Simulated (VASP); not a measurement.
# AlH4 (a cell with a defect) in VASP: relaxation of the atoms with PBE

Aim: the relaxation of the atoms of AlH4 (a cell with a defect) with PBE.

Everything below comes from runs of VASP 6.6.1. Logs are shortened: lines on timing, memory, paths and dates and some standing lists are left out, and cuts for length are marked.

### Step 1. The cell of the first run

The cell holds a defect, 15 atoms: a = 4.488 Å, b = 4.488 Å, c = 8.310 Å, α = 74.33°, β = 74.33°, γ = 60.00°.

### Step 2. Relaxation of the atoms, PBE (atoms taken out)

INCAR reads:

```
SYSTEM = AlH4
PREC = Accurate
ENCUT = 450
EDIFF = 1E-7
ISMEAR = 0
SIGMA = 0.05
LREAL = .False.
LASPH = .True.
NELM = 120
ALGO = Normal
ISIF = 2
LWAVE = .False.
LCHARG = .False.
GGA = PE
IBRION = 2
NSW = 70
EDIFFG = -0.02
NELECT = 24.0
GGA_COMPAT = .False.
NELMIN = 4
```

KPOINTS reads:

```
regular mesh
0
Gamma
  6 6 6
  0 0 0
```

POSCAR reads:

```
AlH4
1.0
    2.2442294627      3.8871194533      0.0000000000
   -2.2442294627      3.8871194533      0.0000000000
    0.0000000000      2.5914129689      7.8957704682
Al H
3 12
Direct
    0.0000000000      0.0000000000      0.0000000000
    0.7500000000      0.7500000000      0.7500000000
    0.2500000000      0.2500000000      0.2500000000
    0.0006346935      0.7493653065      0.8750000000
    0.5006346935      0.2493653065      0.3750000000
    0.3750000000      0.0006346935      0.8750000000
    0.8750000000      0.5006346935      0.3750000000
    0.7493653065      0.3750000000      0.8750000000
    0.2493653065      0.8750000000      0.3750000000
    0.4993653065      0.7506346935      0.6250000000
    0.9993653065      0.2506346935      0.1250000000
    0.1250000000      0.4993653065      0.6250000000
    0.6250000000      0.9993653065      0.1250000000
    0.7506346935      0.1250000000      0.6250000000
    0.2506346935      0.6250000000      0.1250000000
```

Potentials or basis: VASP PAW PBE potentials, release 64 (Al, H).

Started as:

```console
cat potpaw_PBE.64/Al/POTCAR potpaw_PBE.64/H/POTCAR > POTCAR
mpirun -np 1 vasp_std > vasp.out
```

OUTCAR:

```text
SYSTEM = AlH4
   PREC = Accurate
   ENCUT = 450
   EDIFF = 1E-7
   ISMEAR = 0
   LREAL = .False.
   LASPH = .True.
   NELM = 120
   ISIF = 2
   GGA = PE
   IBRION = 2
   NSW = 70
   EDIFFG = -0.02
   NELECT = 24.0
   NELMIN = 4

 ion  position               nearest neighbor table
   1  0.000  0.000  0.000-   8 1.72  15 1.72  13 1.72   6 1.72   4 1.72  11 1.72   2 3.26   2 3.26
                             3 3.26   3 3.26   2 3.26   3 3.26
   2  0.750  0.750  0.750-   6 1.72  12 1.72   8 1.72  14 1.72   4 1.72  10 1.72   1 3.26   1 3.26
                             1 3.26
   3  0.250  0.250  0.250-   7 1.72  13 1.72   9 1.72  15 1.72   5 1.72  11 1.72   1 3.26   1 3.26
                             1 3.26
   4  0.001  0.749  0.875-   1 1.72   2 1.72
   5  0.501  0.249  0.375-   3 1.72
   6  0.375  0.001  0.875-   2 1.72   1 1.72
   7  0.875  0.501  0.375-   3 1.72
   8  0.749  0.375  0.875-   1 1.72   2 1.72
   9  0.249  0.875  0.375-   3 1.72
  10  0.499  0.751  0.625-   2 1.72
  11  0.999  0.251  0.125-   1 1.72   3 1.72
  12  0.125  0.499  0.625-   2 1.72
  13  0.625  0.999  0.125-   3 1.72   1 1.72
  14  0.751  0.125  0.625-   2 1.72
  15  0.251  0.625  0.125-   1 1.72   3 1.72

  LATTYP: Found a trigonal (rhomboedric) cell.
 ALAT       =     8.3101511696
 COS(alpha) =     0.8541364878

  Lattice vectors:

 A1 = (  -2.2442294627,  -1.2957064844,   7.8957704682)
 A2 = (   2.2442294627,  -1.2957064844,   7.8957704682)
 A3 = (   0.0000000000,   2.5914129689,   7.8957704682)

Analysis of symmetry for initial positions (statically):
=====================================================================
 Subroutine PRICEL returns:
 Original cell was already a primitive cell.

 Routine SETGRP: Setting up the symmetry group for a
 trigonal (rhombohedral) supercell.

 Subroutine GETGRP returns: Found  6 space group operations
 (whereof  6 operations were pure point group operations)
 out of a pool of 12 trial point group operations.

The static configuration has the point symmetry S_6 .

Analysis of symmetry for dynamics (positions and initial velocities):
=====================================================================
 Subroutine PRICEL returns:
 Original cell was already a primitive cell.

 Routine SETGRP: Setting up the symmetry group for a
 trigonal (rhombohedral) supercell.

 Subroutine GETGRP returns: Found  6 space group operations
 (whereof  6 operations were pure point group operations)
 out of a pool of 12 trial point group operations.

The dynamic configuration has the point symmetry S_6 .

 Subroutine INISYM returns: Found  6 space group operations
 (whereof  6 operations are pure point group operations),
 and found     1 'primitive' translations

----------------------------------------------------------------------------------------

                                     Primitive cell

  volume of cell :     137.7589

  direct lattice vectors                    reciprocal lattice vectors
     2.244229463  3.887119453  0.000000000     0.222793617  0.128629955 -0.042216695
    -2.244229463  3.887119453  0.000000000    -0.222793617  0.128629955 -0.042216695
     0.000000000  2.591412969  7.895770468     0.000000000  0.000000000  0.126650085

  length of vectors
     4.488458925  4.488458925  8.310151170     0.260700807  0.260700807  0.126650085

  position of ions in fractional coordinates (direct lattice)
     0.000000000  0.000000000  0.000000000
     0.750000000  0.750000000  0.750000000
     0.250000000  0.250000000  0.250000000
     0.000634693  0.749365307  0.875000000
     0.500634693  0.249365307  0.375000000
     0.375000000  0.000634693  0.875000000
     0.875000000  0.500634693  0.375000000
     0.749365307  0.375000000  0.875000000
     0.249365307  0.875000000  0.375000000
     0.499365307  0.750634693  0.625000000
     0.999365307  0.250634693  0.125000000
     0.125000000  0.499365307  0.625000000
     0.625000000  0.999365307  0.125000000
     0.750634693  0.125000000  0.625000000
     0.250634693  0.625000000  0.125000000

  ion indices of the primitive-cell ions
   primitive index   ion index
                 1           1
                 2           2
                 3           3
                 4           4
                 5           5
                 6           6
                 7           7
                 8           8
                 9           9
                10          10
                11          11
                12          12
                13          13
                14          14
                15          15

----------------------------------------------------------------------------------------

 KPOINTS: regular mesh

Automatic generation of k-mesh.
 Grid dimensions read from file:
 generate k-points for:    6    6    6

 Generating k-lattice:

  Cartesian coordinates                     Fractional coordinates (reciprocal lattice)
     0.037132270  0.021438326 -0.007036116     0.166666667  0.000000000  0.000000000
    -0.037132270  0.021438326 -0.007036116     0.000000000  0.166666667  0.000000000
     0.000000000  0.000000000  0.021108347     0.000000000  0.000000000  0.166666667

  Length of vectors
     0.043450134  0.043450134  0.021108347

  Shift w.r.t. Gamma in fractional coordinates (k-lattice)
     0.000000000  0.000000000  0.000000000

 Subroutine IBZKPT returns following result:
 ===========================================

 Found     40 irreducible k-points:

 Following reciprocal coordinates:
            Coordinates               Weight
  0.000000  0.000000  0.000000      1.000000
  0.166667  0.000000 -0.000000      6.000000
  0.333333  0.000000  0.000000      6.000000
  0.500000 -0.000000  0.000000      3.000000
  0.166667  0.166667 -0.000000      6.000000
  0.333333  0.166667  0.000000      6.000000
[... 16 lines left out ...]
  0.500000  0.333333  0.166667      6.000000
 -0.166667  0.333333  0.166667      6.000000
 [... further k-points ...]
   k-points           NKPTS =     40   k-points in BZ     NKDIM =     40   number of bands    NBANDS=     20
   number of dos      NEDOS =    301   number of ions     NIONS =     15
   total plane-waves  NPLWV =  61440
   dimension x,y,z NGX =    32 NGY =   32 NGZ =   60
   dimension x,y,z NGXF=    64 NGYF=   64 NGZF=  120
   ions per type =               3  12
   NGX,Y,Z   is equivalent  to a cutoff of  11.85, 11.85, 12.00 a.u.
   NGXF,Y,Z  is equivalent  to a cutoff of  23.70, 23.70, 24.01 a.u.
 SYSTEM =  AlH4
   PREC   = accura    normal or accurate (medium, high low for compatibility)
   ISTART =      0    job   : 0-new  1-cont  2-samecut
   ICHARG =      2    charge: 1-file 2-atom 10-const
   ISPIN  =      1    spin polarized calculation?
   LNONCOLLINEAR =      F non collinear calculations
   LSORBIT =      F    spin-orbit coupling
   LASPH  =      T    aspherical Exc in radial PAW
   ENCUT  =  450.0 eV  33.07 Ry    5.75 a.u.   7.76  7.76 14.37*2*pi/ulx,y,z
   NELM   =    120;   NELMIN=  4; NELMDL= -5     # of ELM steps
   EDIFF  = 0.1E-06   stopping-criterion for ELM
   LREAL  =      F    real-space projection
   EDIFFG = -.2E-01   stopping-criterion for IOM
   NSW    =     70    number of steps for IOM
   IBRION =      2    ionic relax: 0-MD 1-quasi-New 2-CG
   NFREE  =      1    steps in history (QN), initial steepest desc. (CG)
   ISIF   =      2    stress and relaxation
   ISYM   =      2    0-nonsym 1-usesym 2-fastsym
   POTIM  = 0.5000    time-step for ionic-motion
   TEBEG  =    0.0;   TEEND  =   0.0 temperature during run
   PSTRESS=    0.0 pullay stress
   NELECT =      24.0000    total number of electrons
   NUPDOWN=      -1.0000    fix difference up-down
   EMIN   =  10.00;   EMAX   =-10.00  energy-range for DOS
   EFERMI =   0.00;   METHOD = LEGACY
   ISMEAR =     0;   SIGMA  =   0.05  broadening in eV -4-tet -1-fermi 0-gaus
   EFERMI_NEDOS =   21; number of points for ismear=-14 and -15
   IALGO  =     38    algorithm
   IMIX   =      4    mixing-type and parameters
     AMIX     =   0.40;   BMIX     =  1.00
     AMIX_MAG =   1.60;   BMIX_MAG =  1.00
  volume/ion in A,a.u.               =       9.18        61.98
  Fermi-wavevector in a.u.,A,eV,Ry     =   0.914335  1.727843 11.374587  0.836009
  Thomas-Fermi vector in A             =   2.038950
   LORBIT       =      0    0 simple, 1 ext, 2 COOP (PROOUT), +10 PAW based schemes
   GGA     = PE    functional components
   LHFCALC =     F    Hartree Fock is set to
   AEXX    =    0.0000 exact exchange contribution
   IVDW    =     0    specifies the selected vdW correction
   LEPSILON=     F    determine dielectric tensor
   LRPA    =     F    only Hartree local field effects (RPA)
 conjugate gradient relaxation of ions
 non-spin polarized calculation
 Gauss-broadening in eV      SIGMA  =   0.05
  energy-cutoff  :      450.00
  volume of cell :      137.76
 maximum number of plane-waves:      3003
   NGX = 15   NGY = 15   NGZ = 29

--------------------------------------- Ionic step        1  -------------------------------------------

 number of electron      23.9999985 magnetization

 Free energy of the ion-electron system (eV)
  ---------------------------------------------------
  ext. energy  EPLUGINS =         0.00000000
  ---------------------------------------------------
  free energy    TOTEN  =       -43.10765911 eV

  energy without entropy =      -43.10765911  energy(sigma->0) =      -43.10765911

------------------------ aborting loop because EDIFF is reached ----------------------------------------

  FORCE on cell =-STRESS in cart. coord.  units (eV):
  Direction    XX          YY          ZZ          XY          YZ          ZX
  --------------------------------------------------------------------------------------
  -------------------------------------------------------------------------------------
  Total       16.9002110     16.9002110     14.8801038     -0.0000000      0.0000000     -0.0000000
  in kB      196.5545273    196.5545273    173.0600746     -0.0000000      0.0000000     -0.0000000
  external PRESSURE =     188.7230431 kB  Pullay stress =       0.0000000 kB
[... 128 lines left out ...]
  FREE ENERGIE OF THE ION-ELECTRON SYSTEM (eV)
  ---------------------------------------------------
  free  energy   TOTEN  =       -44.1067760497 eV

  energy  without entropy=      -44.1067760497  energy(sigma->0) =      -44.10677605

[... ionic steps 4 to 12 ...]

--------------------------------------- Ionic step       13  -------------------------------------------

 number of electron      24.0000001 magnetization

------------------------ aborting loop because EDIFF is reached ----------------------------------------

  FORCE on cell =-STRESS in cart. coord.  units (eV):
  Direction    XX          YY          ZZ          XY          YZ          ZX
  --------------------------------------------------------------------------------------
  -------------------------------------------------------------------------------------
  Total       16.9990402     16.9990402     19.4158338     -0.0000000      0.0000000      0.0000000
  in kB      197.7039413    197.7039413    225.8119761     -0.0000001      0.0000000      0.0000000
  external PRESSURE =     207.0732862 kB  Pullay stress =       0.0000000 kB
[... 83 lines left out ...]
  energy  without entropy=      -44.3189823709  energy(sigma->0) =      -44.31898237

--------------------------------------- Ionic step       15  -------------------------------------------

 number of electron      24.0000003 magnetization

 Free energy of the ion-electron system (eV)
  ---------------------------------------------------
  ext. energy  EPLUGINS =         0.00000000
  ---------------------------------------------------
  free energy    TOTEN  =       -44.31947728 eV

  energy without entropy =      -44.31947728  energy(sigma->0) =      -44.31947728

 E-fermi :   0.3964     XC(G=0):  -8.5677

 val. band max:        0.1494203756   @ k =  -0.1667  -0.1667   0.3333
 cond. band min:       2.3476638242   @ k =   0.0000   0.0000   0.0000
 fundamental gap:      2.1982434486
 Fermi energy:         0.3963655283

 k-point     1 :       0.0000    0.0000    0.0000
  band No.  band energies     occupation
      1      -9.1487      2.00000
      2      -6.8663      2.00000
      3      -5.3829      2.00000
      4      -2.5546      2.00000
      5      -2.5546      2.00000
      6      -2.0079      2.00000
[... 12 lines left out ...]
     19       6.7741      0.00000
[... 513 lines left out ...]
      4      -4.3771      2.00000
      5      -3.8211      2.00000
      6      -3.5039      2.00000
[... 12 lines left out ...]
     19       8.3351      0.00000
     20       8.4030      0.00000

 [... further k-points ...]

------------------------ aborting loop because EDIFF is reached ----------------------------------------

  FORCE on cell =-STRESS in cart. coord.  units (eV):
  Direction    XX          YY          ZZ          XY          YZ          ZX
  --------------------------------------------------------------------------------------
  -------------------------------------------------------------------------------------
  Total       17.0662271     17.0662271     19.4418008     -0.0000000      0.0000000      0.0000000
  in kB      198.4853443    198.4853443    226.1139802     -0.0000000      0.0000000      0.0000000
  external PRESSURE =     207.6948896 kB  Pullay stress =       0.0000000 kB
[... 30 lines left out ...]
  FREE ENERGIE OF THE ION-ELECTRON SYSTEM (eV)
  ---------------------------------------------------
  free  energy   TOTEN  =       -44.3194772796 eV

  energy  without entropy=      -44.3194772796  energy(sigma->0) =      -44.31947728

 reached required accuracy - stopping structural energy minimisation
```

It took 6 min on 1 thread of Intel Xeon 6975P-C (Granite Rapids), shared host; peak memory 0.26 GiB.

What came out:

| Quantity | Value |
| --- | --- |
| Free energy | -44.3195 eV |
| Energy gained by relaxing | 80.8 meV/atom |
| Ionic steps | 15 |
| Largest force after relaxing | 0.017 eV/Å |

Forces on the atoms (eV/Å):
```
Al   0.000  0.000  0.000
Al   0.000  0.000  0.005
Al   0.000  0.000 -0.005
H    0.008 -0.003 -0.014
H    0.008  0.011 -0.010
H   -0.001  0.008 -0.014
H   -0.014  0.001 -0.010
H   -0.006 -0.005 -0.014
H    0.006 -0.012 -0.010
H   -0.008 -0.011  0.010
H   -0.008  0.003  0.014
H    0.014 -0.001  0.010
H    0.001 -0.008  0.014
H   -0.006  0.012  0.010
H    0.006  0.005  0.014
```

The path:
```csv
step,energy change (eV),largest force (eV/Å),pressure (GPa)
1,0.0000,3.7177,18.87
2,-0.9956,0.4890,21.82
3,-0.9991,0.5355,22.08
4,-1.0824,0.3647,21.41
5,-1.1648,0.2100,19.77
6,-1.1800,0.1653,20.11
7,-1.1819,0.2863,20.28
8,-1.1955,0.1720,20.36
9,-1.2037,0.1232,20.50
10,-1.2089,0.0437,20.88
11,-1.2089,0.0420,20.86
12,-1.2101,0.0353,20.80
13,-1.2107,0.0638,20.71
14,-1.2113,0.0401,20.73
15,-1.2118,0.0169,20.77
```

Final structure:
```xyz
15
Lattice="2.2442 3.8871 0.0000 -2.2442 3.8871 0.0000 0.0000 2.5914 7.8958" Properties=species:S:1:pos:R:3 pbc="T T T"
Al    0.0000    0.0000    0.0000
Al    0.0000    7.7742    5.7411
Al    0.0000    2.5914    2.1547
H     0.5539    9.0336    6.9927
H     0.6429    3.9116    2.8137
H    -1.3676    7.6243    6.9927
H     0.7794    6.3752    2.8137
H     0.8137    6.6648    6.9927
H    -1.4223    5.2617    2.8137
H    -0.6429    6.4540    5.0821
H    -0.5539    1.3320    0.9031
H    -0.7794    3.9905    5.0821
H     1.3676    2.7414    0.9031
H     1.4223    5.1040    5.0821
H    -0.8137    3.7008    0.9031
```

Caveat: the cell carries a net charge on a neutralising background, which shifts energy and pressure; the cell differs from its parent crystal (atoms taken out); the cell is charged against a uniform background, so pressure and absolute levels hang on convention.
